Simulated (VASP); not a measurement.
# GaN (P6_3mc) in VASP: further runs, part 3 of 3

VASP 6.6.1. The steps go on from the part before.

### Step 6. Single point, PBE

This run uses another cell than the first one, of 10.92 Å³/atom.

INCAR

```
SYSTEM = GaN
PREC = Accurate
ENCUT = 520
EDIFF = 1E-7
ISMEAR = 0
SIGMA = 0.02
LREAL = .False.
LASPH = .True.
NELM = 60
ALGO = Normal
ISIF = 2
LWAVE = .False.
LCHARG = .False.
GGA = PE
NBANDS = 26
```

KPOINTS

```
Automatic mesh
0
Gamma
  12 12 6
  0 0 0
```

POSCAR

```
GaN
1.0
    3.1398874856      0.0000000000      0.0000000000
   -1.5699437428      2.7192223276      0.0000000000
    0.0000000000      0.0000000000      5.1158582745
Ga N
2 2
Direct
    0.6666666667      0.3333333333      0.4992406595
    0.3333333333      0.6666666667      0.9992406595
    0.6666666667      0.3333333333      0.8757593405
    0.3333333333      0.6666666667      0.3757593405
```

Potentials or basis: VASP PAW PBE potentials, release 64 (Ga_d, N).

Run with:

```console
$ cat potpaw_PBE.64/Ga_d/POTCAR potpaw_PBE.64/N/POTCAR > POTCAR
$ mpirun -np 1 vasp_std > vasp.out
```

OUTCAR:

```text
SYSTEM = GaN
   PREC = Accurate
   ENCUT = 520
   EDIFF = 1E-7
   ISMEAR = 0
   LREAL = .False.
   LASPH = .True.
   NELM = 60
   ISIF = 2
   GGA = PE

 ion  position               nearest neighbor table
   1  0.667  0.333  0.499-   4 1.92   4 1.92   4 1.92   3 1.93
   2  0.333  0.667  0.999-   3 1.92   3 1.92   3 1.92   4 1.93
   3  0.667  0.333  0.876-   2 1.92   2 1.92   2 1.92   1 1.93
   4  0.333  0.667  0.376-   1 1.92   1 1.92   1 1.92   2 1.93

  LATTYP: Found a hexagonal cell.
 ALAT       =     3.1398874856
 C/A-ratio  =     1.6293126101

  Lattice vectors:

 A1 = (   3.1398874856,   0.0000000000,   0.0000000000)
 A2 = (  -1.5699437428,   2.7192223276,   0.0000000000)
 A3 = (   0.0000000000,   0.0000000000,   5.1158582745)

Analysis of symmetry for initial positions (statically):
=====================================================================
 Subroutine PRICEL returns:
 Original cell was already a primitive cell.

 Routine SETGRP: Setting up the symmetry group for a
 hexagonal supercell.

[... 167 lines left out ...]
  ext. energy  EPLUGINS =         0.00000000
  ---------------------------------------------------
  free energy    TOTEN  =       -24.17830510 eV

  energy without entropy =      -24.17830510  energy(sigma->0) =      -24.17830510

 E-fermi :   5.9701     XC(G=0): -11.9125

 val. band max:        5.8213041627   @ k =   0.0000   0.0000   0.0000
 cond. band min:       8.0329694100   @ k =   0.0000   0.0000   0.0000
 fundamental gap:      2.2116652473
 Fermi energy:         5.9700888781

 k-point     1 :       0.0000    0.0000    0.0000
  band No.  band energies     occupation
      1     -10.5557      2.00000
      2      -9.4868      2.00000
      3      -7.6613      2.00000
      4      -7.6441      2.00000
      5      -7.6441      2.00000
      6      -7.5736      2.00000
[... 685 lines left out ...]
     25      17.4339      0.00000
     26      19.3320      0.00000

 [... further k-points ...]
[... 5 lines left out ...]
  --------------------------------------------------------------------------------------
  -------------------------------------------------------------------------------------
  Total        4.0701505      4.0701505      4.0815845      0.0000000      0.0000000      0.0000000
  in kB      149.2944755    149.2944755    149.7138790      0.0000000      0.0000000      0.0000000
  external PRESSURE =     149.4342767 kB  Pullay stress =       0.0000000 kB

 VOLUME and BASIS-vectors are now :
 -----------------------------------------------------------------------------
  energy-cutoff  :      520.00
  volume of cell :       43.68
      direct lattice vectors                 reciprocal lattice vectors
     3.139887486  0.000000000  0.000000000     0.318482750  0.183876101  0.000000000
    -1.569943743  2.719222328  0.000000000     0.000000000  0.367752202  0.000000000
     0.000000000  0.000000000  5.115858274     0.000000000  0.000000000  0.195470622

 POSITION                                       TOTAL-FORCE (eV/Angst)
 -----------------------------------------------------------------------------------
      1.56994      0.90641      2.55404         0.000000      0.000000      0.002511
     -0.00000      1.81281      5.11197        -0.000000     -0.000000      0.002511
      1.56994      0.90641      4.48026        -0.000000      0.000000     -0.002511
     -0.00000      1.81281      1.92233        -0.000000     -0.000000     -0.002511
 -----------------------------------------------------------------------------------
    total drift:                               -0.000001     -0.000001      0.000295

  FREE ENERGIE OF THE ION-ELECTRON SYSTEM (eV)
  ---------------------------------------------------
  free  energy   TOTEN  =       -24.1783051028 eV

  energy  without entropy=      -24.1783051028  energy(sigma->0) =      -24.17830510
```

OSZICAR:

```text
N       E                     dE             d eps       ncg     rms          rms(c)
DAV:   1     0.275807222343E+03    0.27581E+03   -0.17624E+04  4370   0.263E+03
DAV:   2     0.672590326842E+01   -0.26908E+03   -0.25284E+03  4256   0.488E+02
DAV:   3    -0.272546927547E+02   -0.33981E+02   -0.33488E+02  4744   0.142E+02
DAV:   4    -0.283250528974E+02   -0.10704E+01   -0.10662E+01  4542   0.270E+01
DAV:   5    -0.283487498698E+02   -0.23697E-01   -0.23675E-01  4992   0.385E+00    0.112E+01
DAV:   6    -0.240903603537E+02    0.42584E+01   -0.99610E+00  6552   0.509E+01    0.307E+00
DAV:   7    -0.241963455069E+02   -0.10599E+00   -0.15434E+00  4202   0.914E+00    0.276E+00
DAV:   8    -0.241917765601E+02    0.45689E-02   -0.13523E-01  6164   0.549E+00    0.730E-01
DAV:   9    -0.241777207275E+02    0.14056E-01   -0.51453E-02  6498   0.400E+00    0.304E-01
DAV:  10    -0.241784138468E+02   -0.69312E-03   -0.33677E-03  4290   0.494E-01    0.721E-02
DAV:  11    -0.241782979334E+02    0.11591E-03   -0.79777E-04  5844   0.516E-01    0.264E-02
DAV:  12    -0.241783024062E+02   -0.44727E-05   -0.85035E-05  4602   0.901E-02    0.752E-03
DAV:  13    -0.241783050734E+02   -0.26672E-05   -0.15407E-05  5828   0.353E-02    0.831E-03
DAV:  14    -0.241783050423E+02    0.31107E-07   -0.21994E-06  4198   0.137E-02    0.352E-03
DAV:  15    -0.241783051028E+02   -0.60503E-07   -0.15168E-07  3226   0.461E-03
   1 F= -.24178305E+02 E0= -.24178305E+02  d E =-.241038E-28
```

stdout:

```text
POSCAR found type information on POSCAR GaN
 POSCAR found :  2 types and       4 ions
 scaLAPACK will be used
 LDA part: xc-table for (Slater+PW92), standard interpolation
 POSCAR, INCAR and KPOINTS ok, starting setup
 FFT: planning ... GRIDC
 FFT: planning ... GRID_SOFT
 FFT: planning ... GRID
 WAVECAR not read
 entering main loop
```

Wall time 55 s (1 thread of Intel Xeon Platinum 8259CL at 2.50GHz (Skylake/Cascade Lake), shared host); peak memory 0.2 GiB.

Results:

- Free energy: -24.1783 eV
- Pressure: 14.9 GPa
- Band gap on the k mesh: 2.21 eV

Forces in eV/Å, atoms in the order of the input:
```
Ga   0.000  0.000  0.003
Ga   0.000  0.000  0.003
N    0.000  0.000 -0.003
N    0.000  0.000 -0.003
```

Levels at points of the mesh, in eV from the valence-band top:
```
           k point  band 15  band 16  band 17  band 18  band 19  band 20  band 21  band 22
(0.00, 0.00, 0.00)    -1.09    -0.05     0.00     0.00     2.21     4.55     9.45    10.16
(0.50, 0.00, 0.00)    -4.41    -2.90    -2.34    -1.05     5.19     5.82     6.18     8.96
(0.00, 0.00, 0.50)    -0.56    -0.56    -0.56    -0.56     4.54     4.54     8.71     8.71
(0.50, 0.00, 0.50)    -2.05    -2.05    -1.99    -1.99     4.54     4.54     8.05     8.05
```

Caveat: the cell stands under pressure.

### Step 7. Overview

| cell | gap on the mesh (eV) | pressure (GPa) |
| --- | --- | --- |
| a = 2.992, b = 2.992, c = 4.884 Å, angles 90.0, 90.0, 120.0°, 4 atoms, atomic positions A | 3.15 | 59.5 |
| a = 3.081, b = 3.081, c = 5.021 Å, angles 90.0, 90.0, 120.0°, 4 atoms, atomic positions B | 2.59 | 29.9 |
| a = 3.140, b = 3.140, c = 5.116 Å, angles 90.0, 90.0, 120.0°, 4 atoms, atomic positions C | 2.21 | 14.9 |

Alike in all rows: task single point; level PBE; potentials or basis VASP PAW PBE potentials, release 64 (Ga_d, N); no spin polarisation; k mesh 12 × 12 × 6; cutoff (eV) 520; smearing gaussian 0.02 eV.

Caveats: the cell stands under pressure.

Absolute energies hang on the potentials; compare differences alone.
